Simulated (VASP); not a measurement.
# W (I4/mmm) in VASP: a series of runs

Runs on W. Level: LDA. Tasks: single point.

Program: VASP 6.6.1. These are calculated values, not measurements. Logs are shortened: lines on timing, memory, paths and dates and some standing lists are left out, and cuts for length are marked.

### Step 1. The cell of the first run

It takes space group I4/mmm (No. 139, tetragonal). Conventional cell: a = 2.871 Å, b = 2.871 Å, c = 3.938 Å, α = 90.00°, β = 90.00°, γ = 90.00°. Within 3.7 Å of W (site symmetry 4/mmm) lie 12 W at 2.83 to 2.87 Å.

### Step 2. Single point, LDA (zz strain of -3 %)

File INCAR:

```
SYSTEM = W
PREC = Accurate ; ENCUT = 500
EDIFF = 1E-6 ; ISMEAR = -1
SIGMA = 0.05 ; LREAL = .False.
LASPH = .True. ; NELM = 120
ALGO = Normal ; ISIF = 2
LWAVE = .False. ; LCHARG = .False.
NBANDS = 13 ; GGA_COMPAT = .False.
```

File KPOINTS:

```
Automatic mesh
0
Gamma
  14 14 14
  0 0 0
```

File POSCAR:

```
W
1.0
    0.0000000000      2.0300000000      1.9691000000
    2.0300000000      0.0000000000      1.9691000000
    2.0300000000      2.0300000000      0.0000000000
W
1
Direct
    0.0000000000      0.0000000000      0.0000000000
```

Potentials or basis: VASP PAW LDA potentials, release 64 (W_sv).

Started as:

```bash
$ cat potpaw_LDA.64/W_sv/POTCAR > POTCAR
$ mpirun -np 1 vasp_std > vasp.out
```

OUTCAR:

```text
SYSTEM = W
   PREC = Accurate
   ENCUT = 500
   EDIFF = 1E-6
   ISMEAR = -1
   LREAL = .False.
   LASPH = .True.
   NELM = 120
   ISIF = 2

 ion  position               nearest neighbor table
   1  0.000  0.000  0.000-

  LATTYP: Found a body centered tetragonal cell.
 ALAT       =     2.8708535316
 C/A-ratio  =     1.3717871555

  Lattice vectors:

 A1 = (   0.0000000000,  -2.0300000000,  -1.9691000000)
 A2 = (   0.0000000000,   2.0300000000,  -1.9691000000)
 A3 = (   2.0300000000,   0.0000000000,   1.9691000000)

Analysis of symmetry for initial positions (statically):
=====================================================================
 Subroutine PRICEL returns:
 Original cell was already a primitive cell.

 Routine SETGRP: Setting up the symmetry group for a
 body centered tetragonal supercell.

 Subroutine GETGRP returns: Found 16 space group operations
 (whereof 16 operations were pure point group operations)
 out of a pool of 16 trial point group operations.

The static configuration has the point symmetry D_4h.

Analysis of symmetry for dynamics (positions and initial velocities):
=====================================================================
 Subroutine PRICEL returns:
 Original cell was already a primitive cell.

 Routine SETGRP: Setting up the symmetry group for a
 body centered tetragonal supercell.

 Subroutine GETGRP returns: Found 16 space group operations
 (whereof 16 operations were pure point group operations)
 out of a pool of 16 trial point group operations.

The dynamic configuration has the point symmetry D_4h.

 Subroutine INISYM returns: Found 16 space group operations
 (whereof 16 operations are pure point group operations),
 and found     1 'primitive' translations

----------------------------------------------------------------------------------------

                                     Primitive cell

  volume of cell :      16.2289

  direct lattice vectors                    reciprocal lattice vectors
     0.000000000  2.030000000  1.969100000    -0.246305419  0.246305419  0.253923112
     2.030000000  0.000000000  1.969100000     0.246305419 -0.246305419  0.253923112
     2.030000000  2.030000000  0.000000000     0.246305419  0.246305419 -0.253923112

  length of vectors
     2.828118599  2.828118599  2.870853532     0.431056453  0.431056453  0.431056453

  position of ions in fractional coordinates (direct lattice)
     0.000000000  0.000000000  0.000000000

  ion indices of the primitive-cell ions
   primitive index   ion index
                 1           1

----------------------------------------------------------------------------------------

 KPOINTS: Automatic mesh

Automatic generation of k-mesh.
 Grid dimensions read from file:
 generate k-points for:   14   14   14

 Generating k-lattice:

  Cartesian coordinates                     Fractional coordinates (reciprocal lattice)
    -0.017593244  0.017593244  0.018137365     0.071428571  0.000000000  0.000000000
     0.017593244 -0.017593244  0.018137365     0.000000000  0.071428571  0.000000000
     0.017593244  0.017593244 -0.018137365     0.000000000  0.000000000  0.071428571

  Length of vectors
     0.030789747  0.030789747  0.030789747

  Shift w.r.t. Gamma in fractional coordinates (k-lattice)
     0.000000000  0.000000000  0.000000000

 Subroutine IBZKPT returns following result:
 ===========================================

 Found    244 irreducible k-points:

 Following reciprocal coordinates:
            Coordinates               Weight
  0.000000  0.000000  0.000000      1.000000
  0.071429 -0.000000  0.000000      8.000000
  0.142857 -0.000000  0.000000      8.000000
  0.214286  0.000000  0.000000      8.000000
  0.285714 -0.000000  0.000000      8.000000
  0.357143  0.000000  0.000000      8.000000
[... 16 lines left out ...]
  0.214286  0.142857  0.000000      8.000000
  0.285714  0.142857  0.000000      8.000000
 [... further k-points ...]
   k-points           NKPTS =    244   k-points in BZ     NKDIM =    244   number of bands    NBANDS=     13
   number of dos      NEDOS =    301   number of ions     NIONS =      1
   total plane-waves  NPLWV =  13824
   dimension x,y,z NGX =    24 NGY =   24 NGZ =   24
   dimension x,y,z NGXF=    48 NGYF=   48 NGZF=   48
   ions per type =               1
   NGX,Y,Z   is equivalent  to a cutoff of  14.11, 14.11, 13.90 a.u.
   NGXF,Y,Z  is equivalent  to a cutoff of  28.22, 28.22, 27.80 a.u.
 SYSTEM =  W
   PREC   = accura    normal or accurate (medium, high low for compatibility)
   ISTART =      0    job   : 0-new  1-cont  2-samecut
   ICHARG =      2    charge: 1-file 2-atom 10-const
   ISPIN  =      1    spin polarized calculation?
   LNONCOLLINEAR =      F non collinear calculations
   LSORBIT =      F    spin-orbit coupling
   LASPH  =      T    aspherical Exc in radial PAW
   ENCUT  =  500.0 eV  36.75 Ry    6.06 a.u.   5.16  5.16  5.23*2*pi/ulx,y,z
   NELM   =    120;   NELMIN=  2; NELMDL= -5     # of ELM steps
   EDIFF  = 0.1E-05   stopping-criterion for ELM
   LREAL  =      F    real-space projection
   EDIFFG = 0.1E-04   stopping-criterion for IOM
   NSW    =      0    number of steps for IOM
   IBRION =     -1    ionic relax: 0-MD 1-quasi-New 2-CG
   NFREE  =      0    steps in history (QN), initial steepest desc. (CG)
   ISIF   =      2    stress and relaxation
   ISYM   =      2    0-nonsym 1-usesym 2-fastsym
   POTIM  = 0.5000    time-step for ionic-motion
   TEBEG  =    0.0;   TEEND  =   0.0 temperature during run
   PSTRESS=    0.0 pullay stress
   NELECT =      14.0000    total number of electrons
   NUPDOWN=      -1.0000    fix difference up-down
   EMIN   =  10.00;   EMAX   =-10.00  energy-range for DOS
   EFERMI =   0.00;   METHOD = LEGACY
   ISMEAR =    -1;   SIGMA  =   0.05  broadening in eV -4-tet -1-fermi 0-gaus
   EFERMI_NEDOS =   21; number of points for ismear=-14 and -15
   IALGO  =     38    algorithm
   IMIX   =      4    mixing-type and parameters
     AMIX     =   0.40;   BMIX     =  1.00
     AMIX_MAG =   1.60;   BMIX_MAG =  1.00
  volume/ion in A,a.u.               =      16.23       109.52
  Fermi-wavevector in a.u.,A,eV,Ry     =   1.558431  2.945007 33.044565  2.428707
  Thomas-Fermi vector in A             =   2.661936
   LORBIT       =      0    0 simple, 1 ext, 2 COOP (PROOUT), +10 PAW based schemes
   GGA     = CA    functional components
   LHFCALC =     F    Hartree Fock is set to
   AEXX    =    0.0000 exact exchange contribution
   IVDW    =     0    specifies the selected vdW correction
   LEPSILON=     F    determine dielectric tensor
   LRPA    =     F    only Hartree local field effects (RPA)
 non-spin polarized calculation
  energy-cutoff  :      500.00
  volume of cell :       16.23
 maximum number of plane-waves:       428
 NGX is ok and might be reduce to    24

 number of electron      14.0000000 magnetization

 Free energy of the ion-electron system (eV)
  ---------------------------------------------------
  ext. energy  EPLUGINS =         0.00000000
  ---------------------------------------------------
  free energy    TOTEN  =       -13.61510176 eV

  energy without entropy =      -13.60576481  energy(sigma->0) =      -13.61043328

 E-fermi :  10.5172     XC(G=0): -13.6876

 val. band max:       10.5167642398   @ k =  -0.3571   0.0000   0.1429
 cond. band min:      10.5430816708   @ k =   0.1429  -0.0000   0.0714
 fundamental gap:      0.0263174309
 Fermi energy:        10.5171540771

 k-point     1 :       0.0000    0.0000    0.0000
  band No.  band energies     occupation
      1     -62.7009      2.00000
      2     -26.5707      2.00000
      3     -26.5707      2.00000
      4     -26.5453      2.00000
      5       1.5506      2.00000
      6       9.7859      2.00000
      7       9.7859      2.00000
      8      10.1763      1.99781
      9      12.7462      0.00000
     10      13.3273      0.00000
     11      23.4136      0.00000
     12      28.2704      0.00000
     13      28.2704      0.00000

 k-point     2 :       0.0714   -0.0000    0.0000
  band No.  band energies     occupation
      1     -62.6952      2.00000
      2     -26.6282      2.00000
      3     -26.5802      2.00000
      4     -26.5591      2.00000
      5       1.7783      2.00000
      6       9.6846      2.00000
      7       9.8896      1.99999
      8      10.2120      1.99554
      9      12.6659      0.00000
     10      13.2179      0.00000
     11      23.8659      0.00000
     12      27.6306      0.00000
     13      28.6886      0.00000

 k-point     3 :       0.1429   -0.0000    0.0000
  band No.  band energies     occupation
      1     -62.6793      2.00000
      2     -26.8045      2.00000
      3     -26.6067      2.00000
      4     -26.5798      2.00000
      5       2.4182      2.00000
      6       9.3331      2.00000
      7      10.1159      1.99935
      8      10.4184      1.75626
      9      12.5556      0.00000
     10      13.0078      0.00000
     11      24.8967      0.00000
     12      26.3306      0.00000
     13      29.8793      0.00000
[... 305 lines left out ...]
 k-point    23 :       0.2143    0.1429    0.0000
  band No.  band energies     occupation
      1     -62.6523      2.00000
      2     -26.9573      2.00000
      3     -26.7091      2.00000
      4     -26.6871      2.00000
      5       3.4745      2.00000
      6       8.5526      2.00000
      7      10.7377      0.02401
      8      10.8250      0.00423
      9      11.7546      0.00000
     10      13.4508      0.00000
     11      26.4392      0.00000
     12      27.2087      0.00000
     13      29.7459      0.00000

 k-point    24 :       0.2857    0.1429    0.0000
  band No.  band energies     occupation
      1     -62.6295      2.00000
      2     -27.1877      2.00000
      3     -26.7552      2.00000
      4     -26.7137      2.00000
      5       4.3709      2.00000
      6       8.2200      2.00000
      7      10.3051      1.97164
      8      10.8946      0.00105
      9      12.4785      0.00000
     10      14.0230      0.00000
     11      25.1635      0.00000
     12      28.4147      0.00000
     13      30.4445      0.00000

 [... further k-points ...]

------------------------ aborting loop because EDIFF is reached ----------------------------------------

  FORCE on cell =-STRESS in cart. coord.  units (eV):
  Direction    XX          YY          ZZ          XY          YZ          ZX
  --------------------------------------------------------------------------------------
  -------------------------------------------------------------------------------------
  Total       -0.5314868     -0.5314868     -1.5108188      0.0000000      0.0000000     -0.0000000
  in kB      -52.4702636    -52.4702636   -149.1533824      0.0000000      0.0000000     -0.0000000
  external PRESSURE =     -84.6979699 kB  Pullay stress =       0.0000000 kB

 VOLUME and BASIS-vectors are now :
 -----------------------------------------------------------------------------
  energy-cutoff  :      500.00
  volume of cell :       16.23
      direct lattice vectors                 reciprocal lattice vectors
     0.000000000  2.030000000  1.969100000    -0.246305419  0.246305419  0.253923112
     2.030000000  0.000000000  1.969100000     0.246305419 -0.246305419  0.253923112
     2.030000000  2.030000000  0.000000000     0.246305419  0.246305419 -0.253923112

 POSITION                                       TOTAL-FORCE (eV/Angst)
 -----------------------------------------------------------------------------------
      0.00000      0.00000      0.00000         0.000000     -0.000000      0.000000
 -----------------------------------------------------------------------------------
    total drift:                                0.000000      0.000000     -0.000000

  FREE ENERGIE OF THE ION-ELECTRON SYSTEM (eV)
  ---------------------------------------------------
  free  energy   TOTEN  =       -13.6151017563 eV

  energy  without entropy=      -13.6057648057  energy(sigma->0) =      -13.61043328
```

It took 30 s on 1 thread of Intel Xeon 8481C, shared host; peak memory 0.17 GiB.

What came out:

```yaml
Free_energy: -13.6151 eV
Pressure: -8.5 GPa
Band_gap_on_the_k_mesh: zero (bands 7 and 8 overlap by 4.21 eV)
```

Caveat: the cell differs from its parent crystal (zz strain of -3 %); the stress differs along the axes, from -15 to -5 GPa; spin-orbit coupling is left out, which moves the levels of the heavy elements.

(Part 1 of 2 ends here.)

The gap in the log of VASP goes by the Fermi energy; the results here count the filled bands.